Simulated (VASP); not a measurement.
# CuF (C2/c) in VASP: single point with HSE06

Aim: the single point of CuF with HSE06.

All numbers are computed with VASP 6.6.1; they aren't measurements. Logs are shortened: lines on timing, memory, paths and dates and some standing lists are left out, and cuts for length are marked.

## 1. The cell of the first run

Symmetry: C2/c, No. 15, monoclinic system. Conventional cell: a = 4.832 Å, b = 3.589 Å, c = 5.283 Å, α = 90.00°, β = 98.68°, γ = 90.00°. Within 2.6 Å of Cu (site symmetry -1) lie 4 F at 1.98 to 2.05 Å. F (site symmetry 2) has 4 Cu at 1.98 to 2.05 Å and 2 F at 2.67 Å within 2.7 Å.

## 2. Single point, HSE06, collinear spin

Input file POSCAR:

```
CuF
1.0
    2.4160394100      1.7944419900      0.0000000000
    2.4160394100     -1.7944419900      0.0000000000
    0.7976065600      0.0000000000     -5.2223975400
Cu F
2 2
Direct
    0.5000000000      0.0000000000      0.0000000000
    0.0000000000      0.5000000000      0.5000000000
    0.4469000000      0.5531000000      0.7500000000
    0.5531000000      0.4469000000      0.2500000000
```

Input file INCAR.step1:

```
PREC     = Accurate       # precision mode
ENCUT    = 520            # plane-wave cutoff, eV
EDIFF    = 1E-5           # SCF threshold, eV
ISMEAR   = 1              # smearing method
SIGMA    = 0.0552         # smearing width, eV
LREAL    = F              # projectors in reciprocal space
LASPH    = T              # aspherical terms in the spheres
NELM     = 150            # most SCF steps
ALGO     = Normal         # electronic algorithm
ISIF     = 2              # what is computed and relaxed
LWAVE    = T              # write WAVECAR
ISPIN    = 2              # spin polarisation
MAGMOM   = 1 1 0 0        # initial moments
LORBIT   = 11             # projections on sites
LMAXMIX  = 4              # l up to which the mixer works
NBANDS   = 30             # bands
GGA      = PE             # functional
```

Input file INCAR.step2:

```
PREC     = Accurate       # precision mode
ENCUT    = 520            # plane-wave cutoff, eV
EDIFF    = 1E-6           # SCF threshold, eV
ISMEAR   = 1              # smearing method
SIGMA    = 0.0552         # smearing width, eV
LREAL    = F              # projectors in reciprocal space
LASPH    = T              # aspherical terms in the spheres
NELM     = 150            # most SCF steps
ALGO     = Normal         # electronic algorithm
ISIF     = 2              # what is computed and relaxed
LWAVE    = F              # write WAVECAR
LCHARG   = T              # write CHGCAR
ISPIN    = 2              # spin polarisation
MAGMOM   = 1 1 0 0        # initial moments
LORBIT   = 11             # projections on sites
LMAXMIX  = 4              # l up to which the mixer works
GGA      = PE             # functional
LHFCALC  = T              # exact exchange
HFSCREEN = 0.2079         # screening, 1/A
PRECFOCK = Normal       
LELF     = T              # ELF
LVHAR    = T            
NBANDS   = 30             # bands
ISTART   = 1
```

Input file KPOINTS:

```
regular mesh
0
Gamma
  4 4 2
```

Potentials or basis: VASP PAW PBE potentials, release 64 (Cu, F).

Command:

```
$ cat potpaw_PBE.64/Cu/POTCAR potpaw_PBE.64/F/POTCAR > POTCAR
$ cp INCAR.step1 INCAR
$ mpirun -np 1 vasp_std > vasp.out
$ cp INCAR.step2 INCAR
$ mpirun -np 1 vasp_std > vasp.out
```

OUTCAR:

```text
PREC = Accurate
   ENCUT = 520
   EDIFF = 1E-6
   ISMEAR = 1
   LREAL = F
   LASPH = T
   NELM = 150
   ISIF = 2
   ISPIN = 2
   LORBIT = 11
   GGA = PE
   LHFCALC = T
   HFSCREEN = 0.2079
   PRECFOCK = Normal
   ISTART = 1

 ion  position               nearest neighbor table
   1  0.500  0.000  0.000-   3 1.98   4 1.98   4 2.05   3 2.05
   2  0.000  0.500  0.500-   4 1.98   3 1.98   4 2.05   3 2.05
   3  0.447  0.553  0.750-   2 1.98   1 1.98   2 2.05   1 2.05
   4  0.553  0.447  0.250-   1 1.98   2 1.98   2 2.05   1 2.05

  LATTYP: Found a base centered monoclinic cell.
 ALAT       =     4.8320788200
 B/A-ratio  =     0.7427204964
 C/A-ratio  =     1.0933089213
 COS(beta)  =    -0.1509773560

  Lattice vectors:

 A1 = (  -2.4160394100,  -1.7944419900,   0.0000000000)
 A2 = (  -2.4160394100,   1.7944419900,   0.0000000000)
 A3 = (   0.7976065600,   0.0000000000,  -5.2223975400)

Analysis of symmetry for initial positions (statically):
=====================================================================
 Subroutine PRICEL returns:
 Original cell was already a primitive cell.

 Routine SETGRP: Setting up the symmetry group for a
 base centered monoclinic supercell.

 Subroutine GETGRP returns: Found  4 space group operations
 (whereof  2 operations were pure point group operations)
 out of a pool of  4 trial point group operations.

The static configuration has the point symmetry S_2 .
 The point group associated with its full space group is C_2h.

Analysis of symmetry for dynamics (positions and initial velocities):
=====================================================================
 Subroutine PRICEL returns:
 Original cell was already a primitive cell.

 Routine SETGRP: Setting up the symmetry group for a
 base centered monoclinic supercell.

 Subroutine GETGRP returns: Found  4 space group operations
 (whereof  2 operations were pure point group operations)
 out of a pool of  4 trial point group operations.

The dynamic configuration has the point symmetry S_2 .
 The point group associated with its full space group is C_2h.

Analysis of structural, dynamic, and magnetic symmetry:
=====================================================================
 Subroutine PRICEL returns:
 Original cell was already a primitive cell.

 Routine SETGRP: Setting up the symmetry group for a
 base centered monoclinic supercell.

 Subroutine GETGRP returns: Found  4 space group operations
 (whereof  2 operations were pure point group operations)
 out of a pool of  4 trial point group operations.

The overall configuration has the point symmetry S_2 .
 The point group associated with its full space group is C_2h.

 Subroutine INISYM returns: Found  4 space group operations
 (whereof  2 operations are pure point group operations),
 and found     1 'primitive' translations

----------------------------------------------------------------------------------------

                                     Primitive cell

  volume of cell :      45.2828

  direct lattice vectors                    reciprocal lattice vectors
     2.416039410  1.794441990  0.000000000     0.206950267  0.278638152  0.031607109
     2.416039410 -1.794441990  0.000000000     0.206950267 -0.278638152  0.031607109
     0.797606560  0.000000000 -5.222397540     0.000000000  0.000000000 -0.191482933

  length of vectors
     3.009529612  3.009529612  5.282954882     0.348520648  0.348520648  0.191482933

  position of ions in fractional coordinates (direct lattice)
     0.500000000  0.000000000  0.000000000
     0.000000000  0.500000000  0.500000000
     0.446900000  0.553100000  0.750000000
     0.553100000  0.446900000  0.250000000

  ion indices of the primitive-cell ions
   primitive index   ion index
                 1           1
[... 38 lines left out ...]
  0.500000  0.500000  0.000000      1.000000
  0.000000  0.000000  0.500000      1.000000
  0.250000  0.000000  0.500000      4.000000
  0.500000  0.000000  0.500000      2.000000
  0.250000  0.250000  0.500000      2.000000
  0.500000  0.250000  0.500000      4.000000
 -0.250000  0.250000  0.500000      2.000000
  0.500000  0.500000  0.500000      1.000000
   k-points           NKPTS =     14   k-points in BZ     NKDIM =     32   number of bands    NBANDS=     30
   number of dos      NEDOS =    301   number of ions     NIONS =      4
   total plane-waves  NPLWV =  23040
   dimension x,y,z NGX =    24 NGY =   24 NGZ =   40
   dimension x,y,z NGXF=    48 NGYF=   48 NGZF=   80
   ions per type =               2   2
   NGX,Y,Z   is equivalent  to a cutoff of  13.26, 13.26, 12.59 a.u.
   NGXF,Y,Z  is equivalent  to a cutoff of  26.52, 26.52, 25.17 a.u.
 SYSTEM =  unknown system
   PREC   = accura    normal or accurate (medium, high low for compatibility)
   ISTART =      1    job   : 0-new  1-cont  2-samecut
   ICHARG =      0    charge: 1-file 2-atom 10-const
   ISPIN  =      2    spin polarized calculation?
   LNONCOLLINEAR =      F non collinear calculations
   LSORBIT =      F    spin-orbit coupling
   LASPH  =      T    aspherical Exc in radial PAW
   ENCUT  =  520.0 eV  38.22 Ry    6.18 a.u.   5.60  5.60  9.82*2*pi/ulx,y,z
   NELM   =    150;   NELMIN=  2; NELMDL=  0     # of ELM steps
   EDIFF  = 0.1E-05   stopping-criterion for ELM
   LREAL  =      F    real-space projection
   EDIFFG = 0.1E-04   stopping-criterion for IOM
   NSW    =      0    number of steps for IOM
   IBRION =     -1    ionic relax: 0-MD 1-quasi-New 2-CG
   NFREE  =      0    steps in history (QN), initial steepest desc. (CG)
   ISIF   =      2    stress and relaxation
   ISYM   =      3    0-nonsym 1-usesym 2-fastsym
   POTIM  = 0.5000    time-step for ionic-motion
   TEBEG  =    0.0;   TEEND  =   0.0 temperature during run
   PSTRESS=    0.0 pullay stress
   NELECT =      36.0000    total number of electrons
   NUPDOWN=      -1.0000    fix difference up-down
   EMIN   =  10.00;   EMAX   =-10.00  energy-range for DOS
   EFERMI =   0.00;   METHOD = LEGACY
   ISMEAR =     1;   SIGMA  =   0.06  broadening in eV -4-tet -1-fermi 0-gaus
   EFERMI_NEDOS =   21; number of points for ismear=-14 and -15
   IALGO  =     38    algorithm
   IMIX   =      1    mixing-type and parameters
     AMIX     =   0.40;   BMIX     =  1.00
     AMIX_MAG =   1.60;   BMIX_MAG =  1.00
  volume/ion in A,a.u.               =      11.32        76.40
  Fermi-wavevector in a.u.,A,eV,Ry     =   1.516577  2.865915 31.293490  2.300007
  Thomas-Fermi vector in A             =   2.625948
   LORBIT       =     11    0 simple, 1 ext, 2 COOP (PROOUT), +10 PAW based schemes
   GGA     = PE    functional components
   LHFCALC =     T    Hartree Fock is set to
   PRECFOCK=normal    Normal, Fast or Accurate (Low or Medium for compatibility)
   ENCUT4O =  -1.0   cutoff for four orbital integrals eV
   NKREDX  =     1    reduce k-point grid by
   NKREDY  =     1    reduce k-point grid by
   NKREDZ  =     1    reduce k-point grid by
   AEXX    =    0.2500 exact exchange contribution
   HFSCREEN=    0.2079 screening length (either q_TF or 0.3 A-1)
   HFSCREENC=   0.2079 screening length for correlation (either q_TF or 0.3 A-1)
   ENCUTFOCK=  -1.0 apply spherical cutoff to Coloumb kernel
   IVDW    =     0    specifies the selected vdW correction
   LEPSILON=     F    determine dielectric tensor
   LRPA    =     F    only Hartree local field effects (RPA)
 spin polarized calculation
 Methfessel and Paxton  Order N= 1 SIGMA  =   0.06
  energy-cutoff  :      520.00
  volume of cell :       45.28
 maximum number of plane-waves:      1230
 NGX is ok and might be reduce to    24
  NGX = 18; NGY = 18; NGZ = 30

 number of electron      35.9999996 magnetization      -0.0092482

 number of electron      35.9999996 magnetization       0.0002391

 Free energy of the ion-electron system (eV)
  ---------------------------------------------------
  ext. energy  EPLUGINS =         0.00000000
  ---------------------------------------------------
  free energy    TOTEN  =       -17.64043499 eV

  energy without entropy =      -17.64095866  energy(sigma->0) =      -17.64060954

 E-fermi :   3.9031     XC(G=0):  -9.0036

 val. band max:        3.8824242628   @ k =   0.5000   0.5000   0.0000
 cond. band min:       4.9530674416   @ k =   0.0000   0.0000   0.0000
 fundamental gap:      1.0706431787
 Fermi energy:         3.9031009388

 spin component 1

 k-point     1 :       0.0000    0.0000    0.0000
  band No.  band energies     occupation
      1     -23.8852      1.00000
      2     -23.3439      1.00000
      3      -5.9768      1.00000
      4      -3.7590      1.00000
      5      -3.4691      1.00000
      6      -2.9576      1.00000
[... 451 lines left out ...]
     29      23.5216      0.00000
     30      23.5216      0.00000
 Fermi energy:         3.9031009388

 spin component 2

 k-point     1 :       0.0000    0.0000    0.0000
  band No.  band energies     occupation
      1     -23.8856      1.00000
      2     -23.3445      1.00000
      3      -5.9782      1.00000
      4      -3.7597      1.00000
      5      -3.4699      1.00000
      6      -2.9572      1.00000
[... 451 lines left out ...]
     29      23.5233      0.00000
     30      23.5233      0.00000

------------------------ aborting loop because EDIFF is reached ----------------------------------------

  FORCE on cell =-STRESS in cart. coord.  units (eV):
  Direction    XX          YY          ZZ          XY          YZ          ZX
  --------------------------------------------------------------------------------------
  -------------------------------------------------------------------------------------
  Total        5.1670161      3.5982756      5.9654602      0.0000000      0.0000000     -0.8473852
  in kB      182.8171942    127.3126767    211.0674064      0.0000000      0.0000000    -29.9818276
  external PRESSURE =     173.7324258 kB  Pullay stress =       0.0000000 kB

 VOLUME and BASIS-vectors are now :
 -----------------------------------------------------------------------------
  energy-cutoff  :      520.00
  volume of cell :       45.28
      direct lattice vectors                 reciprocal lattice vectors
     2.416039410  1.794441990  0.000000000     0.206950267  0.278638152  0.031607109
     2.416039410 -1.794441990  0.000000000     0.206950267 -0.278638152  0.031607109
     0.797606560  0.000000000 -5.222397540     0.000000000  0.000000000 -0.191482933

 POSITION                                       TOTAL-FORCE (eV/Angst)
 -----------------------------------------------------------------------------------
      1.20802      0.89722      0.00000        -0.000000     -0.000000      0.000000
      1.60682     -0.89722     -2.61120        -0.000000      0.000000      0.000000
      3.01424     -0.19057     -3.91680         0.000000     -0.203044      0.000000
      2.61544      0.19057     -1.30560        -0.000000      0.203044      0.000000
 -----------------------------------------------------------------------------------
    total drift:                               -0.000003     -0.000006      0.000003

  FREE ENERGIE OF THE ION-ELECTRON SYSTEM (eV)
  ---------------------------------------------------
  free  energy   TOTEN  =       -17.6404349872 eV

  energy  without entropy=      -17.6409586593  energy(sigma->0) =      -17.64060954

 total charge

# of ion       s       p       d       tot
------------------------------------------
    1        0.236   0.209   9.498   9.943
    2        0.236   0.209   9.498   9.943
    3        1.748   4.391   0.000   6.139
    4        1.748   4.391   0.000   6.139
--------------------------------------------------
tot          3.968   9.201  18.996  32.164

 magnetization (x)

# of ion       s       p       d       tot
------------------------------------------
    1        0.000   0.000  -0.003  -0.003
    2        0.000   0.000  -0.003  -0.003
    3        0.000  -0.001   0.000  -0.001
    4        0.000  -0.001   0.000  -0.001
--------------------------------------------------
tot          0.000  -0.001  -0.006  -0.007
```

Wall time 55 min (1 thread of Intel Xeon Platinum 8559C (Emerald Rapids), shared host); peak memory 0.3 GiB.

Results:

| Quantity | Value |
| --- | --- |
| Free energy | -17.6404 eV |
| Pressure | 17.4 GPa |
| Largest force | 0.203 eV/Å |
| Band gap on the k mesh | 1.07 eV (least direct gap 1.12 eV) |
| Net moment | 0.00 μB per cell |
| Valence electrons inside the program's atomic spheres | Cu 9.94; F 6.14 |

Forces in eV/Å, atoms in the order of the input:
```
Cu   0.000  0.000  0.000
Cu   0.000  0.000  0.000
F    0.000 -0.203  0.000
F    0.000  0.203  0.000
```

Stress tensor (GPa, compression positive):
```
18.28  0.00 -3.00
 0.00 12.73  0.00
-3.00  0.00 21.11
```

Caveat: the k points lie up to 0.60 Å⁻¹ apart; the PAW data sets were made with another functional, which shifts forces and pressure a little. A k mesh can miss the band edges.
